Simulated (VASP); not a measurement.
Input of a VASP 6.6.1 run:

The input INCAR:

```
PREC = Accurate ; ENCUT = 500
EDIFF = 1E-6 ; ISMEAR = 0
SIGMA = 0.15 ; LREAL = False
LASPH = True ; NELM = 120
ALGO = Normal ; ISIF = 2
LWAVE = False ; LCHARG = True
GGA = PS ; LELF = True
LVHAR = True ; NBANDS = 70
GGA_COMPAT = False
```

File KPOINTS:

```
regular mesh
0
Gamma
  10 8 3
```

File POSCAR:

```
HfSi
1.0
    0.0000000000     -3.7596398354      0.0000000000
    0.0000000000      0.0000000000     -5.2017439112
   13.8936238564      0.0000000000      0.0000000000
Hf Si
8 8
Direct
    0.7500000000      0.8735103152      0.6999694663
    0.7500000000      0.8735103152      0.2089663991
    0.2500000000      0.3735103152      0.7730397353
    0.2500000000      0.3735103152      0.2820366681
    0.7500000000      0.6264896848      0.9454709999
    0.7500000000      0.6264896848      0.4544679327
    0.2500000000      0.1264896848      0.0365351345
    0.2500000000      0.1264896848      0.5275382017
    0.7500000000      0.3597987497      0.6348966028
    0.7500000000      0.3597987497      0.1438935355
    0.2500000000      0.8597987497      0.8381125989
    0.2500000000      0.8597987497      0.3471095317
    0.7500000000      0.1402012503      0.8803981364
    0.7500000000      0.1402012503      0.3893950691
    0.2500000000      0.6402012503      0.1016079981
    0.2500000000      0.6402012503      0.5926110653
```

Potentials or basis: VASP PAW PBE potentials, release 64 (Hf_pv, Si).

Run with:

```console
$ cat potpaw_PBE.64/Hf_pv/POTCAR potpaw_PBE.64/Si/POTCAR > POTCAR
$ mpirun -np 1 vasp_std > vasp.out
```

Question: What does it give for the largest force?

Answer: 1.262 eV/Å.

Question: What does it give for the pressure?

Answer: -2.1 GPa.

Stress tensor (GPa, compression positive):
```
-4.21  0.00  0.00
 0.00 -1.72  0.00
 0.00  0.00 -0.50
```

Caveat: the cell differs from its parent crystal (the distance across one plane changed); the PAW data sets were made with another functional, which shifts forces and pressure a little.

The PBEsol single point behind this (16 atoms in its input) took 48 min of wall time on one MPI rank of Intel Xeon 8259CL. The host was shared, so the time is rough.
